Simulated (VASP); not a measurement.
Runs of VASP 6.6.1 on SiC. The structure is that of space group F-43m (No. 216), or close to it. The cells are those of the table. 

```tsv
cell	gap on the mesh (eV)	pressure (GPa)
a = 2.966 Å, angles 60.0°, 2 atoms	1.20	26.2
a = 3.150 Å, angles 60.0°, 2 atoms	(b)	-16.5
a = 3.030 Å, angles 60.0°, 2 atoms	1.26	7.7
a = 3.121 Å, angles 60.0°, 2 atoms	1.34	-11.7
a = 3.061 Å, angles 60.0°, 2 atoms	(a)	0.2
```

Alike in all rows: task single point; level LDA; potentials or basis VASP PAW LDA potentials, release 64 (Si, C); no spin polarisation; k mesh 10 × 10 × 10; cutoff (eV) 600; smearing gaussian 0.02 eV.

Problem. Estimate the missing entries.

Solution. (a) 1.29; (b) 1.36.

Caveats: the cell stands under pressure (at least some runs); the cell stands under tension (at least some runs).

A k mesh can miss the band edges.

Timing: 5 timed runs behind this (LDA single point; inputs of 2 atoms) took 4.6 to 9.7 s of wall time each (median 6.8 s), on one MPI rank of Intel Xeon (Emerald Rapids) or Intel Xeon 8481C. The hosts were shared with other jobs, which can slow a run.
